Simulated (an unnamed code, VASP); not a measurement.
## BAs in VASP and in the unnamed code

```
As B
1.0
     0.00000    2.43535    2.43535
     2.43535    0.00000    2.43535
     2.43535    2.43535    0.00000
As B
1 1
Direct
  0.75000 0.75000 0.75000
  0.00000 0.00000 0.00000
```

Alike in both runs: task single point; functional B3LYP; k mesh 5 × 5 × 5; occupations fermi-dirac, width 0.05 eV; no spin polarisation.

```csv
,VASP,unnamed code
version,VASP 6.6.1,unnamed code
potentials or method,"VASP PAW PBE potentials, release 64 (As, B)",unnamed-code PAW
plane-wave cutoff (eV),520,420
valence electrons in the cell,8,18
```

The unnamed code gave:

| Item | Value |
| --- | --- |
| gap on the k mesh at the Fermi level (eV) | 2.54 |
| least direct gap on the mesh (eV) | 4.53 |
| pressure (GPa) | -3.6 |

Question: Estimate VASP's values.

Answer: gap on the k mesh at the Fermi level (eV): 2.57; least direct gap on the mesh (eV): 4.56; pressure (GPa): -3.5.

VASP's potentials were made for PBE, not for B3LYP. With one functional, cell and mesh, what is left measures potentials, basis and numerics. VASP's potentials hold 8 valence electrons a cell and the unnamed code's 18, so a difference there can come from the potentials and not from the codes.

The k mesh is coarse, so the values compare programs but aren't converged. Noted on the unnamed code's run: odd divisions of the mesh miss points on the zone boundary, where band edges often lie, so the gap on the mesh can be too wide.

Cost of the runs:

|  | VASP | unnamed code |
| --- | --- | --- |
| wall time | not given | 23 s |
| run on | 1 core | 2 threads |
| processor | AMD EPYC 7R43 (Zen 3) | Intel Xeon at 2.5 GHz (Skylake/Cascade Lake) |
| launch command | `mpirun -np 1 vasp_std > vasp.out` | `dft run input.yaml --threads 2 --pin off --max-ram 5632MiB --backend cpu --events-out ev --progress --plain --runs-dir out` |

Each run was timed once on a shared host, so it is rough. A time includes anything else that the run computed. The unnamed code was a development build.
